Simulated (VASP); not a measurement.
# NbCd3 (Pm-3m) in VASP: single point with PBE

Aim: the single point of NbCd3 with PBE.

Everything below comes from runs of VASP 6.6.1. Logs are shortened: lines on timing, memory, paths and dates and some standing lists are left out, and cuts for length are marked.

## 1. The cell of the first run

It takes space group Pm-3m (No. 221, cubic). The conventional cell has a = 4.316 Å, b = 4.316 Å, c = 4.316 Å, α = 90.00°, β = 90.00°, γ = 90.00°. Nb (site symmetry m-3m) has 12 Cd at 3.05 Å within 4.0 Å. Cd (site symmetry 4/mmm) has 4 Nb at 3.05 Å and 8 Cd at 3.05 Å within 4.0 Å.

## 2. Single point, PBE

Input file INCAR:

```
SYSTEM = NbCd3
ALGO = Normal
EDIFF = 1E-6
ENCUT = 500
GGA = PE
GGA_COMPAT = .FALSE.
ISIF = 2
ISMEAR = 0
LASPH = .TRUE.
LCHARG = .FALSE.
LREAL = .FALSE.
LWAVE = .FALSE.
NBANDS = 32
NELM = 120
PREC = Accurate
SIGMA = 0.2
```

Input file KPOINTS:

```
k-points
0
G
  5 5 5
  0 0 0
```

Input file POSCAR:

```
NbCd3
1.0
    4.3159414821      0.0000000000      0.0000000000
    0.0000000000      4.3159414821      0.0000000000
    0.0000000000      0.0000000000      4.3159414821
Nb Cd
1 3
Direct
    0.0000000000      0.0000000000      0.0000000000
    0.0000000000      0.5000000000      0.5000000000
    0.5000000000      0.0000000000      0.5000000000
    0.5000000000      0.5000000000      0.0000000000
```

Potentials or basis: VASP PAW PBE potentials, release 64 (Nb_sv, Cd).

The run is started by

```console
cat potpaw_PBE.64/Nb_sv/POTCAR potpaw_PBE.64/Cd/POTCAR > POTCAR
mpirun -np 1 vasp_std > vasp.out
```

OUTCAR:

```text
SYSTEM = NbCd3
   EDIFF = 1E-6
   ENCUT = 500
   GGA = PE
   ISIF = 2
   ISMEAR = 0
   LASPH = .TRUE.
   LREAL = .FALSE.
   NELM = 120
   PREC = Accurate

 ion  position               nearest neighbor table
   1  0.000  0.000  0.000-   2 3.05   3 3.05   4 3.05   2 3.05   3 3.05   2 3.05   4 3.05   2 3.05
                             3 3.05   4 3.05   3 3.05   4 3.05
   2  0.000  0.500  0.500-   1 3.05   3 3.05   4 3.05   1 3.05   4 3.05   1 3.05   3 3.05   1 3.05
                             3 3.05   4 3.05   4 3.05   3 3.05
   3  0.500  0.000  0.500-   1 3.05   2 3.05   4 3.05   1 3.05   4 3.05   2 3.05   4 3.05   4 3.05
                             1 3.05   2 3.05   1 3.05   2 3.05
   4  0.500  0.500  0.000-   1 3.05   2 3.05   3 3.05   2 3.05   3 3.05   1 3.05   3 3.05   3 3.05
                             1 3.05   2 3.05   2 3.05   1 3.05

  LATTYP: Found a simple cubic cell.
 ALAT       =     4.3159414821

  Lattice vectors:

 A1 = (   4.3159414821,   0.0000000000,   0.0000000000)
 A2 = (   0.0000000000,   4.3159414821,   0.0000000000)
 A3 = (   0.0000000000,   0.0000000000,   4.3159414821)

Analysis of symmetry for initial positions (statically):
=====================================================================
 Subroutine PRICEL returns:
 Original cell was already a primitive cell.

 Routine SETGRP: Setting up the symmetry group for a
 simple cubic supercell.

 Subroutine GETGRP returns: Found 48 space group operations
 (whereof 48 operations were pure point group operations)
 out of a pool of 48 trial point group operations.

The static configuration has the point symmetry O_h .

Analysis of symmetry for dynamics (positions and initial velocities):
=====================================================================
 Subroutine PRICEL returns:
 Original cell was already a primitive cell.

 Routine SETGRP: Setting up the symmetry group for a
 simple cubic supercell.

 Subroutine GETGRP returns: Found 48 space group operations
 (whereof 48 operations were pure point group operations)
 out of a pool of 48 trial point group operations.

The dynamic configuration has the point symmetry O_h .

 Subroutine INISYM returns: Found 48 space group operations
 (whereof 48 operations are pure point group operations),
 and found     1 'primitive' translations

----------------------------------------------------------------------------------------

                                     Primitive cell

[... 78 lines left out ...]
   NELM   =    120;   NELMIN=  2; NELMDL= -5     # of ELM steps
   EDIFF  = 0.1E-05   stopping-criterion for ELM
   LREAL  =      F    real-space projection
   EDIFFG = 0.1E-04   stopping-criterion for IOM
   NSW    =      0    number of steps for IOM
   IBRION =     -1    ionic relax: 0-MD 1-quasi-New 2-CG
   NFREE  =      0    steps in history (QN), initial steepest desc. (CG)
   ISIF   =      2    stress and relaxation
   ISYM   =      2    0-nonsym 1-usesym 2-fastsym
   POTIM  = 0.5000    time-step for ionic-motion
   TEBEG  =    0.0;   TEEND  =   0.0 temperature during run
   PSTRESS=    0.0 pullay stress
   NELECT =      49.0000    total number of electrons
   NUPDOWN=      -1.0000    fix difference up-down
   EMIN   =  10.00;   EMAX   =-10.00  energy-range for DOS
   EFERMI =   0.00;   METHOD = LEGACY
   ISMEAR =     0;   SIGMA  =   0.20  broadening in eV -4-tet -1-fermi 0-gaus
   EFERMI_NEDOS =   21; number of points for ismear=-14 and -15
   IALGO  =     38    algorithm
   IMIX   =      4    mixing-type and parameters
     AMIX     =   0.40;   BMIX     =  1.00
     AMIX_MAG =   1.60;   BMIX_MAG =  1.00
  volume/ion in A,a.u.               =      20.10       135.63
  Fermi-wavevector in a.u.,A,eV,Ry     =   1.388027  2.622991 26.213250  1.926620
  Thomas-Fermi vector in A             =   2.512192
   LORBIT       =      0    0 simple, 1 ext, 2 COOP (PROOUT), +10 PAW based schemes
   GGA     = PE    functional components
   LHFCALC =     F    Hartree Fock is set to
   AEXX    =    0.0000 exact exchange contribution
   IVDW    =     0    specifies the selected vdW correction
   LEPSILON=     F    determine dielectric tensor
   LRPA    =     F    only Hartree local field effects (RPA)
 non-spin polarized calculation
 Gauss-broadening in eV      SIGMA  =   0.20
  energy-cutoff  :      500.00
  volume of cell :       80.39
 maximum number of plane-waves:      2052
 NGX is ok and might be reduce to    32

 number of electron      48.9999972 magnetization

 Free energy of the ion-electron system (eV)
  ---------------------------------------------------
  ext. energy  EPLUGINS =         0.00000000
  ---------------------------------------------------
  free energy    TOTEN  =       -11.88041519 eV

  energy without entropy =      -11.82299109  energy(sigma->0) =      -11.85170314

 E-fermi :   4.5481     XC(G=0): -11.5698

 val. band max:        4.4982857938   @ k =   0.2000   0.2000   0.2000
 cond. band min:       4.9073649339   @ k =   0.0000   0.0000   0.0000
 fundamental gap:      0.4090791400
 Fermi energy:         4.5481388312

 k-point     1 :       0.0000    0.0000    0.0000
  band No.  band energies     occupation
      1     -50.3696      2.00000
      2     -26.4153      2.00000
      3     -26.4153      2.00000
      4     -26.4153      2.00000
      5      -4.7599      2.00000
      6      -4.5770      2.00000
[... 339 lines left out ...]
     31       8.5797      0.00000
     32       9.5962      0.00000

------------------------ aborting loop because EDIFF is reached ----------------------------------------

  FORCE on cell =-STRESS in cart. coord.  units (eV):
  Direction    XX          YY          ZZ          XY          YZ          ZX
  --------------------------------------------------------------------------------------
  -------------------------------------------------------------------------------------
  Total       -0.0372137     -0.0372137     -0.0372137     -0.0000000     -0.0000000      0.0000000
  in kB       -0.7416289     -0.7416289     -0.7416289     -0.0000000     -0.0000000      0.0000000
  external PRESSURE =      -0.7416289 kB  Pullay stress =       0.0000000 kB

 VOLUME and BASIS-vectors are now :
 -----------------------------------------------------------------------------
  energy-cutoff  :      500.00
  volume of cell :       80.39
      direct lattice vectors                 reciprocal lattice vectors
     4.315941482  0.000000000  0.000000000     0.231699156  0.000000000  0.000000000
     0.000000000  4.315941482  0.000000000     0.000000000  0.231699156  0.000000000
     0.000000000  0.000000000  4.315941482     0.000000000  0.000000000  0.231699156

 POSITION                                       TOTAL-FORCE (eV/Angst)
 -----------------------------------------------------------------------------------
      0.00000      0.00000      0.00000         0.000000      0.000000      0.000000
      0.00000      2.15797      2.15797         0.000000      0.000000      0.000000
      2.15797      0.00000      2.15797         0.000000      0.000000      0.000000
      2.15797      2.15797      0.00000         0.000000      0.000000      0.000000
 -----------------------------------------------------------------------------------
    total drift:                                0.000000     -0.000000     -0.000000

  FREE ENERGIE OF THE ION-ELECTRON SYSTEM (eV)
  ---------------------------------------------------
  free  energy   TOTEN  =       -11.8804151881 eV

  energy  without entropy=      -11.8229910905  energy(sigma->0) =      -11.85170314
```

OSZICAR:

```text
N       E                     dE             d eps       ncg     rms          rms(c)
DAV:   1     0.446734574134E+03    0.44673E+03   -0.25255E+04   640   0.150E+03
DAV:   2     0.602687155215E+01   -0.44071E+03   -0.42510E+03   712   0.470E+02
DAV:   3    -0.119683635113E+02   -0.17995E+02   -0.17530E+02   944   0.933E+01
DAV:   4    -0.125737793422E+02   -0.60542E+00   -0.60112E+00   888   0.139E+01
DAV:   5    -0.125843475275E+02   -0.10568E-01   -0.10563E-01   888   0.171E+00    0.855E+00
DAV:   6    -0.119779144274E+02    0.60643E+00   -0.17471E+00   840   0.107E+01    0.523E+00
DAV:   7    -0.119049857793E+02    0.72929E-01   -0.23849E-01   848   0.350E+00    0.389E+00
DAV:   8    -0.118810898618E+02    0.23896E-01   -0.81380E-02   800   0.198E+00    0.112E+00
DAV:   9    -0.118803049351E+02    0.78493E-03   -0.70947E-03   784   0.655E-01    0.203E-01
DAV:  10    -0.118804683580E+02   -0.16342E-03   -0.13493E-03   840   0.258E-01    0.625E-02
DAV:  11    -0.118804157277E+02    0.52630E-04   -0.12739E-04   864   0.857E-02    0.212E-02
DAV:  12    -0.118804153022E+02    0.42556E-06   -0.11541E-05   752   0.211E-02    0.213E-03
DAV:  13    -0.118804151881E+02    0.11407E-06   -0.72131E-07   464   0.610E-03
   1 F= -.11880415E+02 E0= -.11851703E+02  d E =-.574241E-01
```

Wall time 20 s (1 thread of Intel Xeon (Emerald Rapids), shared host); peak memory 0.18 GiB.

Results:

```yaml
Free_energy: -11.8804 eV
Pressure: -0.1 GPa
Band_gap_on_the_k_mesh: zero (an odd number of electrons rules out a gap without spin polarisation)
```

Levels at points of the mesh, in eV from the Fermi level:
| k point | band 20 | band 21 | band 22 | band 23 | band 24 | band 25 | band 26 | band 27 | band 28 | band 29 |
| --- | --- | --- | --- | --- | --- | --- | --- | --- | --- | --- |
| (0.00, 0.00, 0.00) | -7.47 | -0.86 | -0.86 | 0.36 | 0.36 | 0.36 | 1.22 | 1.22 | 1.22 | 5.21 |

The gap in the log of VASP goes by the Fermi energy; the results here count the filled bands.